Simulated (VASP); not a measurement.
# VSi3O8 (a cell with a defect) in VASP: a series of runs

VSi3O8 (a cell with a defect) is run at these levels: PBE; tasks: single point.

Everything below comes from runs of VASP 6.6.1. Logs are shortened: lines on timing, memory, paths and dates and some standing lists are left out, and cuts for length are marked.

## 1. The cell of the first run

The cell holds a defect, 12 atoms: a = 4.180 Å, b = 4.180 Å, c = 5.334 Å, α = 90.00°, β = 90.00°, γ = 90.00°.

## 2. Single point, PBE

File INCAR:

```
SYSTEM = VSi3O8
PREC = Accurate
ENCUT = 520
EDIFF = 1E-6
ISMEAR = -1
SIGMA = 0.01
LREAL = .FALSE.
LASPH = .TRUE.
NELM = 100
ALGO = Normal
ISIF = 2
LWAVE = .FALSE.
LCHARG = .FALSE.
GGA = PE
NBANDS = 48
```

File KPOINTS:

```
Automatic mesh
0
G
  3 3 2
  0 0 0
```

File POSCAR:

```
VSi3O8
1.0
    4.1797000000      0.0000000000      0.0000000000
    0.0000000000      4.1797000000      0.0000000000
    0.0000000000      0.0000000000      5.3338000000
Si V O
3 1 8
Direct
    0.9950299200      0.0027842700      0.0069848000
    0.0131300500      0.9955671800      0.5022456600
    0.5115664200      0.5091140600      0.2415922600
    0.5090055100      0.4890508100      0.7361962500
    0.3104515200      0.3042643500      0.9990378700
    0.3308373000      0.2975008000      0.5156473900
    0.1868292800      0.7976141600      0.2469264900
    0.1830927500      0.7987977400      0.7529372300
    0.7018990500      0.7017091500      0.0003857000
    0.7124729100      0.6775073000      0.4940049000
    0.8076988200      0.1941476100      0.2426696900
    0.8026974700      0.1917512400      0.7435220300
```

Potentials or basis: VASP PAW PBE potentials, release 64 (Si, V_sv, O).

On the command line:

```bash
$ cat potpaw_PBE.64/Si/POTCAR potpaw_PBE.64/V_sv/POTCAR potpaw_PBE.64/O/POTCAR > POTCAR
$ mpirun -np 1 vasp_std > vasp.out
```

OUTCAR:

```text
SYSTEM = VSi3O8
   PREC = Accurate
   ENCUT = 520
   EDIFF = 1E-6
   ISMEAR = -1
   LREAL = .FALSE.
   LASPH = .TRUE.
   NELM = 100
   ISIF = 2
   GGA = PE

 ion  position               nearest neighbor table
   1  0.995  0.003  0.007-  11 1.68   7 1.74   9 1.76   8 1.78  12 1.80   5 1.82   2 2.64   2 2.69
                             3 3.15
   2  0.013  0.996  0.502-   8 1.72   7 1.75  12 1.76  11 1.83  10 1.83   6 1.83   1 2.64   1 2.69

   3  0.512  0.509  0.242-   9 1.71  10 1.74   5 1.76  11 1.81   7 1.82   6 1.87   4 2.64   4 2.70
                             1 3.15
   4  0.509  0.489  0.736-   6 1.61  10 1.74  12 1.75   5 1.80   9 1.85   8 1.88   3 2.64   3 2.70

   5  0.310  0.304  0.999-   3 1.76   4 1.80   1 1.82
   6  0.331  0.298  0.516-   4 1.61   2 1.83   3 1.87
   7  0.187  0.798  0.247-   1 1.74   2 1.75   3 1.82
   8  0.183  0.799  0.753-   2 1.72   1 1.78   4 1.88
   9  0.702  0.702  0.000-   3 1.71   1 1.76   4 1.85
  10  0.712  0.678  0.494-   4 1.74   3 1.74   2 1.83
  11  0.808  0.194  0.243-   1 1.68   3 1.81   2 1.83
  12  0.803  0.192  0.744-   4 1.75   2 1.76   1 1.80

  LATTYP: Found a simple tetragonal cell.
 ALAT       =     4.1797000000
 C/A-ratio  =     1.2761202957

  Lattice vectors:

 A1 = (   4.1797000000,   0.0000000000,   0.0000000000)
 A2 = (   0.0000000000,   4.1797000000,   0.0000000000)
 A3 = (   0.0000000000,   0.0000000000,   5.3338000000)

Analysis of symmetry for initial positions (statically):
=====================================================================
 Subroutine PRICEL returns:
 Original cell was already a primitive cell.

 Routine SETGRP: Setting up the symmetry group for a
 simple tetragonal supercell.

 Subroutine GETGRP returns: Found  1 space group operations
 (whereof  1 operations were pure point group operations)
 out of a pool of 16 trial point group operations.

The static configuration has the point symmetry C_1 .

Analysis of symmetry for dynamics (positions and initial velocities):
=====================================================================
 Subroutine PRICEL returns:
 Original cell was already a primitive cell.

 Routine SETGRP: Setting up the symmetry group for a
 simple tetragonal supercell.

 Subroutine GETGRP returns: Found  1 space group operations
 (whereof  1 operations were pure point group operations)
 out of a pool of 16 trial point group operations.
[... 113 lines left out ...]
   ISYM   =      2    0-nonsym 1-usesym 2-fastsym
   POTIM  = 0.5000    time-step for ionic-motion
   TEBEG  =    0.0;   TEEND  =   0.0 temperature during run
   PSTRESS=    0.0 pullay stress
   NELECT =      73.0000    total number of electrons
   NUPDOWN=      -1.0000    fix difference up-down
   EMIN   =  10.00;   EMAX   =-10.00  energy-range for DOS
   EFERMI =   0.00;   METHOD = LEGACY
   ISMEAR =    -1;   SIGMA  =   0.01  broadening in eV -4-tet -1-fermi 0-gaus
   EFERMI_NEDOS =   21; number of points for ismear=-14 and -15
   IALGO  =     38    algorithm
   IMIX   =      4    mixing-type and parameters
     AMIX     =   0.40;   BMIX     =  1.00
     AMIX_MAG =   1.60;   BMIX_MAG =  1.00
  volume/ion in A,a.u.               =       7.77        52.40
  Fermi-wavevector in a.u.,A,eV,Ry     =   1.509177  2.851931 30.988830  2.277615
  Thomas-Fermi vector in A             =   2.619534
   LORBIT       =      0    0 simple, 1 ext, 2 COOP (PROOUT), +10 PAW based schemes
   GGA     = PE    functional components
   LHFCALC =     F    Hartree Fock is set to
   AEXX    =    0.0000 exact exchange contribution
   IVDW    =     0    specifies the selected vdW correction
   LEPSILON=     F    determine dielectric tensor
   LRPA    =     F    only Hartree local field effects (RPA)
 non-spin polarized calculation
  energy-cutoff  :      520.00
  volume of cell :       93.18
 maximum number of plane-waves:      2523
   NGX = 15   NGY = 15   NGZ = 19

 number of electron      72.9999995 magnetization

 Free energy of the ion-electron system (eV)
  ---------------------------------------------------
  ext. energy  EPLUGINS =         0.00000000
  ---------------------------------------------------
  free energy    TOTEN  =       -91.80821963 eV

  energy without entropy =      -91.80793719  energy(sigma->0) =      -91.80807841

 E-fermi :  10.5720     XC(G=0): -12.4844

 val. band max:       10.5200665511   @ k =   0.3333   0.0000   0.0000
 cond. band min:      10.6171672219   @ k =  -0.3333   0.3333   0.5000
 fundamental gap:      0.0971006709
 Fermi energy:        10.5720216311

 k-point     1 :       0.0000    0.0000    0.0000
  band No.  band energies     occupation
      1     -55.5928      2.00000
      2     -29.9434      2.00000
      3     -29.7826      2.00000
      4     -29.3479      2.00000
      5     -13.9875      2.00000
      6     -11.5902      2.00000
[... 499 lines left out ...]
     47      19.9326      0.00000
     48      20.1526      0.00000

------------------------ aborting loop because EDIFF is reached ----------------------------------------

  FORCE on cell =-STRESS in cart. coord.  units (eV):
  Direction    XX          YY          ZZ          XY          YZ          ZX
  --------------------------------------------------------------------------------------
  -------------------------------------------------------------------------------------
  Total       22.1301451     21.3747853     29.1672943      0.1989485      2.7992055      1.4158846
  in kB      380.5115937    367.5237364    501.5102077      3.4207726     48.1302831     24.3450967
  external PRESSURE =     416.5151793 kB  Pullay stress =       0.0000000 kB

 VOLUME and BASIS-vectors are now :
 -----------------------------------------------------------------------------
  energy-cutoff  :      520.00
  volume of cell :       93.18
      direct lattice vectors                 reciprocal lattice vectors
     4.179700000  0.000000000  0.000000000     0.239251621  0.000000000  0.000000000
     0.000000000  4.179700000  0.000000000     0.000000000  0.239251621  0.000000000
     0.000000000  0.000000000  5.333800000     0.000000000  0.000000000  0.187483595

 POSITION                                       TOTAL-FORCE (eV/Angst)
 -----------------------------------------------------------------------------------
      4.15893      0.01164      0.03726         0.757645     -0.464006     -1.779435
      0.05488      4.16117      2.67888        -0.685194     -0.238307     -0.158562
      2.13819      2.12794      1.28860        -0.308309     -0.469011     -0.550684
      2.12749      2.04409      3.92672         0.896003      3.777335      6.763123
      1.29759      1.27173      5.32867        -1.829765     -1.789925      2.352789
      1.38280      1.24346      2.75036        -5.517718     -4.325597     -8.107454
      0.78089      3.33379      1.31706         1.348418      0.029152      0.982454
      0.76527      3.33873      4.01602        -0.533224      1.606858     -0.191859
      2.93373      2.93293      0.00206         0.812550      1.208881      1.655710
      2.97792      2.83178      2.63492         1.395164      3.186183     -3.191202
      3.37594      0.81148      1.29435         0.180678      0.299106      1.668180
      3.35503      0.80146      3.96580         3.483752     -2.820669      0.556940
 -----------------------------------------------------------------------------------
    total drift:                                0.000241     -0.000280     -0.000037

  FREE ENERGIE OF THE ION-ELECTRON SYSTEM (eV)
  ---------------------------------------------------
  free  energy   TOTEN  =       -91.8082196292 eV

  energy  without entropy=      -91.8079371868  energy(sigma->0) =      -91.80807841
```

Wall time 43 s (1 thread of AMD EPYC 7R43 (Zen 3), shared host); peak memory 0.17 GiB.

What came out:

| Property | Result |
| --- | --- |
| Free energy | -91.8082 eV |
| Pressure | 41.7 GPa |
| Largest force | 10.719 eV/Å |

Forces in eV/Å, atoms in the order of the input:
```
Si   0.758 -0.464 -1.779
Si  -0.685 -0.238 -0.159
Si  -0.308 -0.469 -0.551
V    0.896  3.777  6.763
O   -1.830 -1.790  2.353
O   -5.518 -4.326 -8.107
O    1.348  0.029  0.982
O   -0.533  1.607 -0.192
O    0.813  1.209  1.656
O    1.395  3.186 -3.191
O    0.181  0.299  1.668
O    3.484 -2.821  0.557
```

Levels at points of the mesh, in eV from the Fermi level:
| k point | band 34 | band 35 | band 36 | band 37 | band 38 | band 39 |
| --- | --- | --- | --- | --- | --- | --- |
| (0.00, 0.00, 0.00) | -3.25 | -3.23 | -2.48 | -0.23 | 0.66 | 0.87 |
| (0.00, 0.00, 0.50) | -3.57 | -3.45 | -3.03 | 0.30 | 0.53 | 0.83 |

Caveat: the k points lie up to 0.59 Å⁻¹ apart; an odd number of electrons without spin polarisation forces a metal; a magnetic or distorted state may lie lower; the run has no spin polarisation; semilocal functionals often make such compounds metallic where correlation or magnetic order opens a gap, which also shifts bond lengths.

## 3. Single point, PBE, collinear spin

File INCAR:

```
PREC = Accurate ; ENCUT = 520
EDIFF = 1E-6 ; ISMEAR = -1
SIGMA = 0.01 ; LREAL = F
LASPH = T ; NELM = 150
ALGO = Normal ; ISIF = 2
LWAVE = F ; LCHARG = F
ISPIN = 2 ; MAGMOM = 0 0.01 0.02 0.67 0 0 0.01 -0.01 0 0 0.01 -0.01
LORBIT = 11 ; LMAXMIX = 4
GGA = PE ; NBANDS = 52
```

File KPOINTS:

```
regular mesh
0
Gamma
  3 3 2
```

POSCAR is that of step 2.

Potentials or basis: VASP PAW PBE potentials, release 64 (Si, V_sv, O).

On the command line:

```bash
$ cat potpaw_PBE.64/Si/POTCAR potpaw_PBE.64/V_sv/POTCAR potpaw_PBE.64/O/POTCAR > POTCAR
$ mpirun -np 1 vasp_std > vasp.out
```

Run time: 2.2 min. Hardware: 1 thread of AMD EPYC 7R43 (Zen 3), shared host; peak memory 0.22 GiB.

It converged, with:

| Property | Result |
| --- | --- |
| Free energy | -91.8082 eV |
| Pressure | 41.6 GPa |
| Largest force | 10.719 eV/Å |
| Net moment | 0.00 μB per cell |
| Valence electrons inside the program's atomic spheres | Si 1.50, 1.47, 1.48; V 12.44; O 5.21, 5.24, 5.25 |

Forces on the atoms (eV/Å):
```
Si   0.758 -0.464 -1.779
Si  -0.685 -0.238 -0.158
Si  -0.308 -0.469 -0.551
V    0.896  3.777  6.763
O   -1.830 -1.790  2.353
O   -5.518 -4.326 -8.108
O    1.348  0.029  0.983
O   -0.533  1.607 -0.192
O    0.813  1.209  1.656
O    1.395  3.186 -3.191
O    0.181  0.299  1.668
O    3.484 -2.821  0.557
```

Stress tensor (GPa, compression positive):
```
38.05  0.34  2.43
 0.34 36.75  4.81
 2.43  4.81 50.15
```

Levels at points of the mesh, in eV from the Fermi level:
Spin up:
```csv
k point,band 34,band 35,band 36,band 37,band 38,band 39
"(0.00, 0.00, 0.00)",-3.25,-3.23,-2.48,-0.23,0.66,0.87
"(0.00, 0.00, 0.50)",-3.57,-3.45,-3.03,0.30,0.53,0.83
```
Spin down:
```csv
k point,band 32,band 33,band 34,band 35,band 36,band 37,band 38,band 39,band 40,band 41
"(0.00, 0.00, 0.00)",-4.74,-4.10,-3.25,-3.23,-2.48,-0.23,0.66,0.87,3.12,3.67
"(0.00, 0.00, 0.50)",-4.35,-3.85,-3.57,-3.45,-3.03,0.30,0.53,0.83,3.25,4.22
```

Caveat: the k points lie up to 0.59 Å⁻¹ apart; semilocal functionals often make such compounds metallic where correlation or magnetic order opens a gap, which also shifts bond lengths.

## 4. Single point, PBE, collinear spin, ferromagnetic start

File INCAR:

```
PREC     = Accurate       # precision mode
ENCUT    = 520            # plane-wave cutoff, eV
EDIFF    = 1E-6           # SCF threshold, eV
ISMEAR   = -1             # smearing method
SIGMA    = 0.01           # smearing width, eV
LREAL    = F              # projectors in reciprocal space
LASPH    = T              # aspherical terms in the spheres
NELM     = 150            # most SCF steps
ALGO     = Normal         # electronic algorithm
ISIF     = 2              # what is computed and relaxed
LWAVE    = F              # write WAVECAR
LCHARG   = F              # write CHGCAR
ISPIN    = 2              # spin polarisation
MAGMOM   = 0 0 0 2 0 0 0 0 0 0 0 0 # initial moments
LORBIT   = 11             # projections on sites
LMAXMIX  = 4              # l up to which the mixer works
GGA      = PE             # functional
NBANDS   = 52             # bands
```

KPOINTS is that of step 3.

POSCAR is that of step 3.

Potentials or basis: VASP PAW PBE potentials, release 64 (Si, V_sv, O).

On the command line:

```bash
$ cat potpaw_PBE.64/Si/POTCAR potpaw_PBE.64/V_sv/POTCAR potpaw_PBE.64/O/POTCAR > POTCAR
$ mpirun -np 1 vasp_std > vasp.out
```

OUTCAR:

```text
PREC = Accurate
   ENCUT = 520
   EDIFF = 1E-6
   ISMEAR = -1
   LREAL = F
   LASPH = T
   NELM = 150
   ISIF = 2
   ISPIN = 2
   LORBIT = 11
   GGA = PE

 ion  position               nearest neighbor table
   1  0.995  0.003  0.007-  11 1.68   7 1.74   9 1.76   8 1.78  12 1.80   5 1.82   2 2.64   2 2.69
                             3 3.15
   2  0.013  0.996  0.502-   8 1.72   7 1.75  12 1.76  11 1.83  10 1.83   6 1.83   1 2.64   1 2.69

   3  0.512  0.509  0.242-   9 1.71  10 1.74   5 1.76  11 1.81   7 1.82   6 1.87   4 2.64   4 2.70
                             1 3.15
   4  0.509  0.489  0.736-   6 1.61  10 1.74  12 1.75   5 1.80   9 1.85   8 1.88   3 2.64   3 2.70

   5  0.310  0.304  0.999-   3 1.76   4 1.80   1 1.82
   6  0.331  0.298  0.516-   4 1.61   2 1.83   3 1.87
   7  0.187  0.798  0.247-   1 1.74   2 1.75   3 1.82
   8  0.183  0.799  0.753-   2 1.72   1 1.78   4 1.88
   9  0.702  0.702  0.000-   3 1.71   1 1.76   4 1.85
  10  0.712  0.678  0.494-   4 1.74   3 1.74   2 1.83
[... 1272 lines left out ...]
    total drift:                                0.000316     -0.000354     -0.000031

  FREE ENERGIE OF THE ION-ELECTRON SYSTEM (eV)
  ---------------------------------------------------
  free  energy   TOTEN  =       -91.9795503854 eV

  energy  without entropy=      -91.9795489975  energy(sigma->0) =      -91.97954969

 total charge

# of ion       s       p       d       tot
------------------------------------------
    1        0.598   0.903   0.000   1.500
    2        0.597   0.869   0.000   1.467
    3        0.602   0.869   0.000   1.471
    4        2.416   6.614   3.409  12.439
    5        1.562   3.654   0.000   5.216
    6        1.581   3.664   0.000   5.245
    7        1.552   3.696   0.000   5.248
    8        1.562   3.678   0.000   5.239
    9        1.562   3.696   0.000   5.259
   10        1.570   3.678   0.000   5.248
   11        1.553   3.696   0.000   5.249
   12        1.568   3.683   0.000   5.252
--------------------------------------------------
tot         16.722  38.701   3.409  58.832

 magnetization (x)

# of ion       s       p       d       tot
------------------------------------------
    1        0.004   0.005   0.000   0.009
    2        0.007   0.007   0.000   0.015
    3        0.021   0.012   0.000   0.033
    4        0.008   0.010   0.878   0.897
    5       -0.001  -0.003   0.000  -0.003
    6       -0.001  -0.004   0.000  -0.005
    7        0.001   0.004   0.000   0.005
    8       -0.000  -0.008   0.000  -0.008
    9       -0.001  -0.004   0.000  -0.004
   10       -0.000  -0.007   0.000  -0.007
   11        0.001   0.004   0.000   0.005
   12       -0.000  -0.011   0.000  -0.012
--------------------------------------------------
tot          0.039   0.008   0.878   0.925
```

OSZICAR:

```text
N       E                     dE             d eps       ncg     rms          rms(c)
DAV:   1     0.633524465421E+03    0.63352E+03   -0.40463E+04  2088   0.143E+03
DAV:   2    -0.633848773317E+02   -0.69691E+03   -0.67108E+03  2360   0.398E+02
DAV:   3    -0.105559827481E+03   -0.42175E+02   -0.41814E+02  2576   0.107E+02
DAV:   4    -0.106076477328E+03   -0.51665E+00   -0.51543E+00  2584   0.126E+01
DAV:   5    -0.106082601777E+03   -0.61244E-02   -0.61214E-02  2580   0.135E+00    0.639E+01
DAV:   6    -0.922570153073E+02    0.13826E+02   -0.50592E+01  2580   0.532E+01    0.169E+01
DAV:   7    -0.924473659513E+02   -0.19035E+00   -0.11506E+01  2328   0.332E+01    0.253E+01
DAV:   8    -0.920501884479E+02    0.39718E+00   -0.65295E-01  2528   0.746E+00    0.115E+01
DAV:   9    -0.919754926848E+02    0.74696E-01   -0.25228E-01  2392   0.524E+00    0.251E+00
DAV:  10    -0.919788097945E+02   -0.33171E-02   -0.53868E-02  2376   0.169E+00    0.167E+00
DAV:  11    -0.919802375577E+02   -0.14278E-02   -0.13895E-02  2560   0.720E-01    0.542E-01
DAV:  12    -0.919797603624E+02    0.47720E-03   -0.39941E-03  2568   0.354E-01    0.247E-01
DAV:  13    -0.919794561719E+02    0.30419E-03   -0.69675E-04  2704   0.188E-01    0.146E-01
DAV:  14    -0.919794410744E+02    0.15098E-04   -0.11595E-03  2416   0.117E-01    0.111E-01
DAV:  15    -0.919795605623E+02   -0.11949E-03   -0.49910E-04  2272   0.734E-02    0.816E-02
DAV:  16    -0.919795544540E+02    0.61082E-05   -0.53517E-05  2664   0.610E-02    0.400E-02
DAV:  17    -0.919795501238E+02    0.43302E-05   -0.20063E-05  2656   0.360E-02    0.896E-03
DAV:  18    -0.919795503854E+02   -0.26159E-06   -0.31996E-06  2000   0.965E-03
   1 F= -.91979550E+02 E0= -.91979550E+02  d E =-.138789E-05  mag=     1.0000
```

Wall time 2 min (1 thread of AMD EPYC 7R43 (Zen 3), shared host); peak memory 0.23 GiB.

What came out:

| Quantity | Value |
| --- | --- |
| Free energy | -91.9796 eV |
| Pressure | 42.2 GPa |
| Largest force | 11.150 eV/Å |
| Band gap on the k mesh | 0.20 eV |
| Net moment | 1.00 μB per cell |
| Site moments | Si +0.01, +0.03; V +0.90; O -0.00, -0.01, +0.01 μB |
| Valence electrons inside the program's atomic spheres | Si 1.50, 1.47; V 12.44; O 5.22, 5.25, 5.24, 5.26 |

Forces in eV/Å, atoms in the order of the input:
```
Si   0.759 -0.461 -1.892
Si  -0.671 -0.220 -0.048
Si  -0.321 -0.493 -0.507
V    0.960  3.896  6.543
O   -1.763 -1.718  2.891
O   -5.624 -4.438 -8.543
O    1.443 -0.089  0.984
O   -0.549  1.596 -0.190
O    0.751  1.152  2.037
O    1.456  3.243 -3.517
O    0.055  0.389  1.674
O    3.505 -2.856  0.568
```

Stress tensor (GPa, compression positive):
```
37.68  0.63  2.28
 0.63 36.42  4.76
 2.28  4.76 52.54
```

Caveat: the k points lie up to 0.59 Å⁻¹ apart.

## 5. Summary

```tsv
spin	gap on the mesh (eV)	pressure (GPa)	moment (μB)	largest force (eV/Å)
off	none	41.7	-	10.72
collinear	none	41.6	0.00	10.72
collinear, ferromagnetic start	0.20	42.2	1.00	11.15
```

Alike in all rows: task single point; level PBE; potentials or basis VASP PAW PBE potentials, release 64 (Si, V_sv, O); cell as given; k mesh 3 × 3 × 2; cutoff (eV) 520; smearing fermi-dirac 0.01 eV.

Caveats: all runs use coarse meshes; semilocal functionals often make such compounds metallic where correlation or magnetic order opens a gap, which also shifts bond lengths (some runs); an odd number of electrons without spin polarisation forces a metal (some runs); a magnetic or distorted state may lie lower (some runs).

Total energies depend on the potentials used, so only differences within one code and one set of settings carry meaning.
